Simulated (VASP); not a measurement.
# Al3GaAs4 (I-42m) in VASP: single point with r2SCAN

Aim: the single point of Al3GaAs4 with r2SCAN.

All numbers are computed with VASP 6.6.1; they aren't measurements. Logs are shortened: lines on timing, memory, paths and dates and some standing lists are left out, and cuts for length are marked.

### Step 1. The cell of the first run

It takes space group I-42m (No. 121, tetragonal). The conventional cell has a = 5.787 Å, b = 5.787 Å, c = 11.575 Å, α = 90.00°, β = 90.00°, γ = 90.00°. Within 3.3 Å of Al (site symmetry -4) lie 4 As at 2.50 Å. Within 3.3 Å of Al (site symmetry -42m) lie 4 As at 2.51 Å. As (site symmetry m) has 3 Al at 2.50 to 2.51 Å and 1 Ga at 2.51 Å within 3.3 Å. Within 3.3 Å of Ga (site symmetry -42m) lie 4 As at 2.51 Å.

### Step 2. Single point, r2SCAN (24.23 Å³/atom)

Contents of POSCAR:

```
Al3GaAs4
1.0
   -2.8936637759      2.8936637759      5.7873651460
    2.8936637759     -2.8936637759      5.7873651460
    2.8936637759      2.8936637759     -5.7873651460
Al As Ga
3 4 1
Direct
    0.7500000000      0.2500000000      0.5000000000
    0.5000000000      0.5000000000      0.0000000000
    0.2500000000      0.7500000000      0.5000000000
    0.1249423857      0.6246537852      0.0000000000
    0.8750576143      0.8750576143      0.4997113995
    0.6246537852      0.1249423857      0.0000000000
    0.3753462148      0.3753462148      0.5002886005
    0.0000000000      0.0000000000      0.0000000000
```

Contents of INCAR.step1:

```
SYSTEM = Al3GaAs4
  ALGO = Normal
  EDIFF = 1E-5
  ENCUT = 550
  GGA = PE
  GGA_COMPAT = .False.
  ISMEAR = 0
  LASPH = .True.
  LCHARG = .False.
  LREAL = .False.
  LWAVE = .True.
  NBANDS = 31
  NELM = 120
  PREC = Accurate
  SIGMA = 0.01
```

Contents of INCAR.step2:

```
SYSTEM = Al3GaAs4
  ALGO = Normal
  EDIFF = 1E-6
  ENCUT = 550
  GGA_COMPAT = .False.
  ISIF = 2
  ISMEAR = 0
  ISTART = 1
  LASPH = .True.
  LCHARG = .False.
  LMIXTAU = .True.
  LREAL = .False.
  LWAVE = .False.
  METAGGA = R2SCAN
  NBANDS = 31
  NELM = 120
  PREC = Accurate
  SIGMA = 0.01
```

Contents of KPOINTS:

```
k-points
0
Gamma
  6 6 6
  0 0 0
```

Potentials or basis: VASP PAW PBE potentials, release 64 (Al, As, Ga_d).

Launch:

```console
cat potpaw_PBE.64/Al/POTCAR potpaw_PBE.64/As/POTCAR potpaw_PBE.64/Ga_d/POTCAR > POTCAR
cp INCAR.step1 INCAR
mpirun -np 1 vasp_std > vasp.out
cp INCAR.step2 INCAR
mpirun -np 1 vasp_std > vasp.out
```

OUTCAR:

```text
SYSTEM = Al3GaAs4
   EDIFF = 1E-6
   ENCUT = 550
   ISIF = 2
   ISMEAR = 0
   ISTART = 1
   LASPH = .True.
   LREAL = .False.
   METAGGA = R2SCAN
   NELM = 120
   PREC = Accurate

 ion  position               nearest neighbor table
   1  0.750  0.250  0.500-   4 2.50   7 2.50   6 2.50   5 2.50
   2  0.500  0.500  0.000-   4 2.51   5 2.51   6 2.51   7 2.51
   3  0.250  0.750  0.500-   6 2.50   7 2.50   4 2.50   5 2.50
   4  0.125  0.625  0.000-   3 2.50   1 2.50   2 2.51   8 2.51
   5  0.875  0.875  0.500-   1 2.50   3 2.50   2 2.51   8 2.51
   6  0.625  0.125  0.000-   1 2.50   3 2.50   2 2.51   8 2.51
   7  0.375  0.375  0.500-   1 2.50   3 2.50   2 2.51   8 2.51
   8  0.000  0.000  0.000-   7 2.51   4 2.51   6 2.51   5 2.51

  LATTYP: Found a body centered tetragonal cell.
 ALAT       =     5.7873275518
 C/A-ratio  =     2.0000129919

  Lattice vectors:

 A1 = (  -2.8936637759,   2.8936637759,   5.7873651460)
 A2 = (   2.8936637759,  -2.8936637759,   5.7873651460)
 A3 = (   2.8936637759,   2.8936637759,  -5.7873651460)

Analysis of symmetry for initial positions (statically):
=====================================================================
 Subroutine PRICEL returns:
 Original cell was already a primitive cell.

 Routine SETGRP: Setting up the symmetry group for a
 body centered tetragonal supercell.

 Subroutine GETGRP returns: Found  8 space group operations
 (whereof  8 operations were pure point group operations)
 out of a pool of 16 trial point group operations.

The static configuration has the point symmetry D_2d.

Analysis of symmetry for dynamics (positions and initial velocities):
=====================================================================
 Subroutine PRICEL returns:
 Original cell was already a primitive cell.

 Routine SETGRP: Setting up the symmetry group for a
 body centered tetragonal supercell.

 Subroutine GETGRP returns: Found  8 space group operations
 (whereof  8 operations were pure point group operations)
 out of a pool of 16 trial point group operations.

The dynamic configuration has the point symmetry D_2d.

 Subroutine INISYM returns: Found  8 space group operations
 (whereof  8 operations are pure point group operations),
 and found     1 'primitive' translations

----------------------------------------------------------------------------------------

[... 108 lines left out ...]
   IBRION =     -1    ionic relax: 0-MD 1-quasi-New 2-CG
   NFREE  =      0    steps in history (QN), initial steepest desc. (CG)
   ISIF   =      2    stress and relaxation
   ISYM   =      2    0-nonsym 1-usesym 2-fastsym
   POTIM  = 0.5000    time-step for ionic-motion
   TEBEG  =    0.0;   TEEND  =   0.0 temperature during run
   PSTRESS=    0.0 pullay stress
   NELECT =      42.0000    total number of electrons
   NUPDOWN=      -1.0000    fix difference up-down
   EMIN   =  10.00;   EMAX   =-10.00  energy-range for DOS
   EFERMI =   0.00;   METHOD = LEGACY
   ISMEAR =     0;   SIGMA  =   0.01  broadening in eV -4-tet -1-fermi 0-gaus
   EFERMI_NEDOS =   21; number of points for ismear=-14 and -15
   IALGO  =     38    algorithm
   IMIX   =      4    mixing-type and parameters
     AMIX     =   0.40;   BMIX     =  1.00
     AMIX_MAG =   1.60;   BMIX_MAG =  1.00
  volume/ion in A,a.u.               =      24.23       163.51
  Fermi-wavevector in a.u.,A,eV,Ry     =   0.983284  1.858137 13.154755  0.966847
  Thomas-Fermi vector in A             =   2.114430
   LORBIT       =      0    0 simple, 1 ext, 2 COOP (PROOUT), +10 PAW based schemes
   METAGGA = R2SCAN    functional components
   LHFCALC =     F    Hartree Fock is set to
   AEXX    =    0.0000 exact exchange contribution
   IVDW    =     0    specifies the selected vdW correction
   LEPSILON=     F    determine dielectric tensor
   LRPA    =     F    only Hartree local field effects (RPA)
 non-spin polarized calculation
 Gauss-broadening in eV      SIGMA  =   0.01
  energy-cutoff  :      550.00
  volume of cell :      193.84
 maximum number of plane-waves:      5717
   NGX = 27   NGY = 27   NGZ = 27

 number of electron      42.0000005 magnetization

 Free energy of the ion-electron system (eV)
  ---------------------------------------------------
  ext. energy  EPLUGINS =         0.00000000
  ---------------------------------------------------
  free energy    TOTEN  =       -94.98021375 eV

  energy without entropy =      -94.98021375  energy(sigma->0) =      -94.98021375

 E-fermi :   3.1899     XC(G=0):  -9.3738

 val. band max:        3.0946985735   @ k =   0.0000   0.0000   0.0000
 cond. band min:       4.7501897308   @ k =   0.0000   0.0000   0.0000
 fundamental gap:      1.6554911573
 Fermi energy:         3.1899097353

 k-point     1 :       0.0000    0.0000    0.0000
  band No.  band energies     occupation
      1     -11.7604      2.00000
      2     -11.7604      2.00000
      3     -11.7597      2.00000
      4     -11.6874      2.00000
      5     -11.6872      2.00000
      6      -9.0489      2.00000
[... 805 lines left out ...]
     30       8.1147      0.00000
     31       8.7144      0.00000

 [... further k-points ...]

------------------------ aborting loop because EDIFF is reached ----------------------------------------

  FORCE on cell =-STRESS in cart. coord.  units (eV):
  Direction    XX          YY          ZZ          XY          YZ          ZX
  --------------------------------------------------------------------------------------
  -------------------------------------------------------------------------------------
  Total       -4.6975720     -4.6975720     -4.6948139      0.0000000     -0.0000000      0.0000000
  in kB      -38.8281782    -38.8281782    -38.8053815      0.0000000     -0.0000000      0.0000000
  external PRESSURE =     -38.8205793 kB  Pullay stress =       0.0000000 kB

 VOLUME and BASIS-vectors are now :
 -----------------------------------------------------------------------------
  energy-cutoff  :      550.00
  volume of cell :      193.84
      direct lattice vectors                 reciprocal lattice vectors
    -2.893663776  2.893663776  5.787365146     0.000000000  0.172791326  0.086395102
     2.893663776 -2.893663776  5.787365146     0.172791326  0.000000000  0.086395102
     2.893663776  2.893663776 -5.787365146     0.172791326  0.172791326  0.000000000

 POSITION                                       TOTAL-FORCE (eV/Angst)
 -----------------------------------------------------------------------------------
      0.00000      2.89366      2.89368         0.000000      0.000000     -0.000000
      0.00000      0.00000      5.78737         0.000000      0.000000     -0.000000
      2.89366      0.00000      2.89368         0.000000     -0.000000      0.000000
      1.44600     -1.44600      4.33819        -0.015761      0.015761     -0.014956
      1.44600      1.44600      7.23654        -0.015761     -0.015761      0.014956
     -1.44600      1.44600      4.33819         0.015761     -0.015761     -0.014956
      1.44767      1.44767      1.44918         0.015761      0.015761      0.014956
      0.00000      0.00000      0.00000         0.000000      0.000000     -0.000000
 -----------------------------------------------------------------------------------
    total drift:                                0.000002      0.000002      0.000003

  FREE ENERGIE OF THE ION-ELECTRON SYSTEM (eV)
  ---------------------------------------------------
  free  energy   TOTEN  =       -94.9802137535 eV

  energy  without entropy=      -94.9802137535  energy(sigma->0) =      -94.98021375
```

OSZICAR.step1:

```text
N       E                     dE             d eps       ncg     rms          rms(c)
DAV:   1     0.231253020808E+03    0.23125E+03   -0.17322E+04  1940   0.134E+03
DAV:   2    -0.709037496315E+01   -0.23834E+03   -0.22397E+03  2055   0.291E+02
DAV:   3    -0.360812756232E+02   -0.28991E+02   -0.28468E+02  2264   0.920E+01
DAV:   4    -0.371455111764E+02   -0.10642E+01   -0.10608E+01  2387   0.183E+01
DAV:   5    -0.371726109889E+02   -0.27100E-01   -0.27093E-01  2311   0.284E+00    0.595E+00
DAV:   6    -0.364868389742E+02    0.68577E+00   -0.11182E+00  2766   0.823E+00    0.344E+00
DAV:   7    -0.363929734966E+02    0.93865E-01   -0.59205E-01  2166   0.275E+00    0.117E+00
DAV:   8    -0.363950596729E+02   -0.20862E-02   -0.48308E-02  2229   0.186E+00    0.215E-01
DAV:   9    -0.363961819673E+02   -0.11223E-02   -0.52188E-03  2579   0.842E-01    0.116E-01
DAV:  10    -0.363964494770E+02   -0.26751E-03   -0.51372E-04  2193   0.129E-01    0.633E-02
DAV:  11    -0.363966938265E+02   -0.24435E-03   -0.39562E-04  2126   0.104E-01    0.964E-03
DAV:  12    -0.363966939902E+02   -0.16362E-06   -0.12359E-05  1973   0.250E-02
   1 F= -.36396694E+02 E0= -.36396694E+02  d E =-.194249E-16
```

It took 24 min on 1 thread of Oxide Virtual Turin-like, shared host; peak memory 0.53 GiB.

Results:

```yaml
Free_energy: -94.9802 eV
Pressure: -3.9 GPa
Largest_force: 0.027 eV/Å
Band_gap_on_the_k_mesh: 1.66 eV
```

Forces in eV/Å, atoms in the order of the input:
```
Al   0.000  0.000  0.000
Al   0.000  0.000  0.000
Al   0.000  0.000  0.000
As  -0.016  0.016 -0.015
As  -0.016 -0.016  0.015
As   0.016 -0.016 -0.015
As   0.016  0.016  0.015
Ga   0.000  0.000  0.000
```

Caveat: the cell stands under tension; the PAW data sets were made with another functional, which shifts forces and pressure a little. A k mesh can miss the band edges.
